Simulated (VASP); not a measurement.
# TiH2 (Fd-3m) in VASP: relaxation of cell and atoms with PBE

Aim: the relaxation of cell and atoms of TiH2 with PBE.

Everything below comes from runs of VASP 6.6.1. Logs are shortened: lines on timing, memory, paths and dates and some standing lists are left out, and cuts for length are marked.

## Step 1: The cell of the first run

The structure is cubic, space group Fd-3m (No. 227). The conventional cell has a = 5.834 Å, b = 5.834 Å, c = 5.834 Å, α = 90.00°, β = 90.00°, γ = 90.00°. Ti (site symmetry -43m) has 4 H at 1.26 Å within 1.7 Å. Within 1.7 Å of H (site symmetry -3m) lie 2 Ti at 1.26 Å.

## Step 2: Relaxation of cell and atoms, PBE

The input, INCAR:

```
SYSTEM = TiH2
ALGO = Normal ; EDIFF = 1E-7
EDIFFG = -0.04 ; ENCUT = 910
GGA = PE ; GGA_COMPAT = .FALSE.
IBRION = 2 ; ISIF = 3
ISMEAR = 0 ; LASPH = .TRUE.
LCHARG = .FALSE. ; LREAL = .FALSE.
LWAVE = .FALSE. ; NELM = 120
NELMIN = 4 ; NSW = 90
PREC = Accurate ; SIGMA = 0.1
```

The input, KPOINTS:

```
k-points
0
G
  6 6 6
  0 0 0
```

The input, POSCAR:

```
TiH2
1.0
    0.0000000000      2.9171369442      2.9171369442
    2.9171369442      0.0000000000      2.9171369442
    2.9171369442      2.9171369442      0.0000000000
Ti H
2 4
Direct
    0.5000000000      0.5000000000      0.5000000000
    0.7500000000      0.7500000000      0.7500000000
    0.6250000000      0.6250000000      0.6250000000
    0.1250000000      0.6250000000      0.6250000000
    0.6250000000      0.6250000000      0.1250000000
    0.6250000000      0.1250000000      0.6250000000
```

Potentials or basis: VASP PAW PBE potentials, release 64 (Ti_sv, H_h).

Launch:

```bash
$ cat potpaw_PBE.64/Ti_sv/POTCAR potpaw_PBE.64/H_h/POTCAR > POTCAR
$ mpirun -np 1 vasp_std > vasp.out
```

OUTCAR:

```text
SYSTEM = TiH2
   EDIFF = 1E-7
   EDIFFG = -0.04
   ENCUT = 910
   GGA = PE
   IBRION = 2
   ISIF = 3
   ISMEAR = 0
   LASPH = .TRUE.
   LREAL = .FALSE.
   NELM = 120
   NELMIN = 4
   NSW = 90
   PREC = Accurate

 ion  position               nearest neighbor table
   1  0.500  0.500  0.500-   3 1.26   5 1.26   4 1.26   6 1.26   2 2.53   2 2.53   2 2.53   2 2.53

   2  0.750  0.750  0.750-   3 1.26   5 1.26   4 1.26   6 1.26   1 2.53   1 2.53   1 2.53   1 2.53

   3  0.625  0.625  0.625-   1 1.26   2 1.26
   4  0.125  0.625  0.625-   1 1.26   2 1.26
   5  0.625  0.625  0.125-   1 1.26   2 1.26
   6  0.625  0.125  0.625-   1 1.26   2 1.26

  LATTYP: Found a face centered cubic cell.
 ALAT       =     5.8342738884

  Lattice vectors:

 A1 = (   0.0000000000,   2.9171369442,   2.9171369442)
 A2 = (   2.9171369442,   0.0000000000,   2.9171369442)
 A3 = (   2.9171369442,   2.9171369442,   0.0000000000)

Analysis of symmetry for initial positions (statically):
=====================================================================
 Subroutine PRICEL returns:
 Original cell was already a primitive cell.

 Routine SETGRP: Setting up the symmetry group for a
 face centered cubic supercell.

 Subroutine GETGRP returns: Found 48 space group operations
 (whereof 24 operations were pure point group operations)
 out of a pool of 48 trial point group operations.

The static configuration has the point symmetry T_d .
 The point group associated with its full space group is O_h .

Analysis of symmetry for dynamics (positions and initial velocities):
=====================================================================
 Subroutine PRICEL returns:
 Original cell was already a primitive cell.

 Routine SETGRP: Setting up the symmetry group for a
 face centered cubic supercell.

 Subroutine GETGRP returns: Found 48 space group operations
 (whereof 24 operations were pure point group operations)
 out of a pool of 48 trial point group operations.

The dynamic configuration has the point symmetry T_d .
 The point group associated with its full space group is O_h .

 Subroutine INISYM returns: Found 48 space group operations
 (whereof 24 operations are pure point group operations),
 and found     1 'primitive' translations

----------------------------------------------------------------------------------------

                                     Primitive cell

  volume of cell :      49.6479

  direct lattice vectors                    reciprocal lattice vectors
     0.000000000  2.917136944  2.917136944    -0.171400935  0.171400935  0.171400935
[... 69 lines left out ...]
   total plane-waves  NPLWV =  74088
   dimension x,y,z NGX =    42 NGY =   42 NGZ =   42
   dimension x,y,z NGXF=    84 NGYF=   84 NGZF=   84
   ions per type =               2   4
   NGX,Y,Z   is equivalent  to a cutoff of  16.92, 16.92, 16.92 a.u.
   NGXF,Y,Z  is equivalent  to a cutoff of  33.85, 33.85, 33.85 a.u.
 SYSTEM =  TiH2
   PREC   = accura    normal or accurate (medium, high low for compatibility)
   ISTART =      0    job   : 0-new  1-cont  2-samecut
   ICHARG =      2    charge: 1-file 2-atom 10-const
   ISPIN  =      1    spin polarized calculation?
   LNONCOLLINEAR =      F non collinear calculations
   LSORBIT =      F    spin-orbit coupling
   LASPH  =      T    aspherical Exc in radial PAW
   ENCUT  =  910.0 eV  66.88 Ry    8.18 a.u.  10.15 10.15 10.15*2*pi/ulx,y,z
   NELM   =    120;   NELMIN=  4; NELMDL= -5     # of ELM steps
   EDIFF  = 0.1E-06   stopping-criterion for ELM
   LREAL  =      F    real-space projection
   EDIFFG = -.4E-01   stopping-criterion for IOM
   NSW    =     90    number of steps for IOM
   IBRION =      2    ionic relax: 0-MD 1-quasi-New 2-CG
   NFREE  =      1    steps in history (QN), initial steepest desc. (CG)
   ISIF   =      3    stress and relaxation
   ISYM   =      2    0-nonsym 1-usesym 2-fastsym
   POTIM  = 0.5000    time-step for ionic-motion
   TEBEG  =    0.0;   TEEND  =   0.0 temperature during run
   PSTRESS=    0.0 pullay stress
   NELECT =      28.0000    total number of electrons
   NUPDOWN=      -1.0000    fix difference up-down
   EMIN   =  10.00;   EMAX   =-10.00  energy-range for DOS
   EFERMI =   0.00;   METHOD = LEGACY
   ISMEAR =     0;   SIGMA  =   0.10  broadening in eV -4-tet -1-fermi 0-gaus
   EFERMI_NEDOS =   21; number of points for ismear=-14 and -15
   IALGO  =     38    algorithm
   IMIX   =      4    mixing-type and parameters
     AMIX     =   0.40;   BMIX     =  1.00
     AMIX_MAG =   1.60;   BMIX_MAG =  1.00
  volume/ion in A,a.u.               =       8.27        55.84
  Fermi-wavevector in a.u.,A,eV,Ry     =   1.352573  2.555992 24.891226  1.829454
  Thomas-Fermi vector in A             =   2.479900
   LORBIT       =      0    0 simple, 1 ext, 2 COOP (PROOUT), +10 PAW based schemes
   GGA     = PE    functional components
   LHFCALC =     F    Hartree Fock is set to
   AEXX    =    0.0000 exact exchange contribution
   IVDW    =     0    specifies the selected vdW correction
   LEPSILON=     F    determine dielectric tensor
   LRPA    =     F    only Hartree local field effects (RPA)
 conjugate gradient relaxation of ions
 non-spin polarized calculation
 Gauss-broadening in eV      SIGMA  =   0.10
  energy-cutoff  :      910.00
  volume of cell :       49.65
 maximum number of plane-waves:      3119
 NGX is ok and might be reduce to    42
   NGX = 21   NGY = 21   NGZ = 21

--------------------------------------- Ionic step        1  -------------------------------------------

 number of electron      28.0000000 magnetization

 Free energy of the ion-electron system (eV)
  ---------------------------------------------------
  ext. energy  EPLUGINS =         0.00000000
  ---------------------------------------------------
  free energy    TOTEN  =       -10.65160931 eV

  energy without entropy =      -10.64117040  energy(sigma->0) =      -10.64638986

 E-fermi :   4.4323     XC(G=0): -10.0918

 val. band max:        4.3940603172   @ k =  -0.1667   0.1667   0.0000
 cond. band min:       4.5284072804   @ k =   0.1667   0.1667   0.0000
 fundamental gap:      0.1343469632
 Fermi energy:         4.4322544533

 k-point     1 :       0.0000    0.0000    0.0000
  band No.  band energies     occupation
      1     -51.3279      2.00000
      2     -50.7198      2.00000
      3     -28.3588      2.00000
      4     -28.3588      2.00000
      5     -28.3588      2.00000
      6     -27.0578      2.00000
[... 484 lines left out ...]
--------------------------------------- Ionic step        5  -------------------------------------------

 number of electron      28.0000011 magnetization

 Free energy of the ion-electron system (eV)
  ---------------------------------------------------
  ext. energy  EPLUGINS =         0.00000000
  ---------------------------------------------------
  free energy    TOTEN  =       -25.52955059 eV

  energy without entropy =      -25.47189616  energy(sigma->0) =      -25.50072337

 E-fermi :   0.2696     XC(G=0):  -6.6129

 val. band max:        0.2479218824   @ k =  -0.3333   0.1667   0.0000
 cond. band min:       0.2801611363   @ k =   0.3333   0.1667   0.0000
 fundamental gap:      0.0322392538
 Fermi energy:         0.2695529599

 k-point     1 :       0.0000    0.0000    0.0000
  band No.  band energies     occupation
      1     -57.2421      2.00000
      2     -57.2265      2.00000
      3     -33.5518      2.00000
      4     -33.5518      2.00000
      5     -33.5518      2.00000
      6     -33.4789      2.00000
[... 358 lines left out ...]
  FREE ENERGIE OF THE ION-ELECTRON SYSTEM (eV)
  ---------------------------------------------------
  free  energy   TOTEN  =       -25.5295505893 eV

  energy  without entropy=      -25.4718961561  energy(sigma->0) =      -25.50072337

 reached required accuracy - stopping structural energy minimisation
```

OSZICAR:

```text
N       E                     dE             d eps       ncg     rms          rms(c)
DAV:   1     0.424415632837E+03    0.42442E+03   -0.20650E+04   576   0.266E+03
DAV:   2     0.385929862692E+02   -0.38582E+03   -0.38023E+03   584   0.630E+02
DAV:   3    -0.984629356621E+01   -0.48439E+02   -0.47617E+02  1114   0.181E+02
DAV:   4    -0.127231307093E+02   -0.28768E+01   -0.28734E+01   760   0.458E+01
[... 70 lines left out ...]
DAV:   7    -0.255295351064E+02   -0.21875E-03   -0.52760E-04   892   0.121E-01    0.176E-02
DAV:   8    -0.255295481332E+02   -0.13027E-04   -0.19137E-05   804   0.287E-02    0.244E-03
DAV:   9    -0.255295502399E+02   -0.21067E-05   -0.83323E-06   752   0.123E-02    0.818E-04
DAV:  10    -0.255295505973E+02   -0.35741E-06   -0.26811E-07   526   0.362E-03    0.178E-03
DAV:  11    -0.255295505893E+02    0.79840E-08   -0.25553E-08   326   0.155E-03
   5 F= -.25529551E+02 E0= -.25500723E+02  d E =-.148779E+02
```

It took 6.1 min on 1 thread of AMD EPYC 7R43 (Zen 3), shared host; peak memory 0.23 GiB.

Results:

- Free energy: -25.5296 eV
- Relaxed volume: 20.57 Å³/atom
- Relaxed cell: a = 5.588 Å, b = 5.588 Å, c = 5.588 Å, α = 60.00°, β = 60.00°, γ = 60.00°
- Space group after relaxing (to 0.1 Å): Fd-3m (No. 227)
- Energy gained by relaxing: 2479.7 meV/atom
- Ionic steps: 5
- Pressure after relaxing: 0.0 GPa
- Band gap on the k mesh: zero (bands 14 and 15 overlap by 0.07 eV)

Step by step:
| step | energy change (eV) | largest force (eV/Å) | pressure (GPa) | volume (Å³) |
| --- | --- | --- | --- | --- |
| 1 | 0.0000 | 0.0000 | 128.12 | 49.65 |
| 2 | -14.8071 | 0.0000 | 2.60 | 113.99 |
| 3 | -14.8569 | 0.0000 | 1.34 | 118.08 |
| 4 | -14.8705 | 0.0000 | -0.72 | 126.56 |
| 5 | -14.8779 | 0.0000 | -0.03 | 123.41 |

Final structure:
```yaml
crystal:
  lattice:
    - [0.00000, 3.95158, 3.95158]
    - [3.95158, 0.00000, 3.95158]
    - [3.95158, 3.95158, 0.00000]
  atoms:
    - { symbol: Ti, position: [0.50000, 0.50000, 0.50000] }
    - { symbol: Ti, position: [0.75000, 0.75000, 0.75000] }
    - { symbol: H, position: [0.62500, 0.62500, 0.62500] }
    - { symbol: H, position: [0.12500, 0.62500, 0.62500] }
    - { symbol: H, position: [0.62500, 0.62500, 0.12500] }
    - { symbol: H, position: [0.62500, 0.12500, 0.62500] }
```

Caveat: the volume moved by over 15 % at a fixed basis, so the end points are rough.
